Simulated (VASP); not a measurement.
Crystal: InSe.

```
In Se
1.0
     2.03923    1.17735    8.60553
    -2.03923    1.17735    8.60553
     0.00000   -2.35469    8.60553
In Se
2 2
Direct
  0.88860 0.88860 0.88860
  0.00000 0.00000 0.00000
  0.17190 0.17190 0.17190
  0.38350 0.38350 0.38350
```

Base run:

| Property | Result |
| --- | --- |
| Program | VASP 6.6.1 |
| Functional | SVWN5 |
| Potentials or basis | VASP PAW PBE potentials, release 64 (In_d, Se) |
| Cutoff | 520 eV |
| k mesh | 8 × 8 × 8 |
| Occupations | fermi-dirac, width 0.05 eV |
| Spin | no spin polarisation |

Its results: band gap on the k mesh 0.08 eV; pressure -3.9 GPa; largest force 0.455 eV/Å.

Problem. The run is repeated on the same cell with these changes: functional from SVWN5 to BLYP. What comes out?

Solution. Band gap on the k mesh 0.24 eV; pressure 2.6 GPa; largest force 0.217 eV/Å.

BLYP binds less tightly than SVWN5, so the same cell stands under more pressure.

Caveats: the PAW data sets were made with another functional, which shifts forces and pressure a little; spin-orbit coupling is left out, which moves the levels of the heavy elements; the cell stands under tension (at least some runs).

A k mesh can miss the band edges.

Wall time of the runs with 4 atoms in the input: SVWN5 single point, 7.6 min; BLYP single point, 11 min. They ran on one MPI rank of Intel Xeon 6975P-C (Granite Rapids). Launch command: `mpirun -np 1 vasp_std > vasp.out`. The times give a sense of scale, and aren't a controlled comparison. The hosts were shared, so the times are rough.
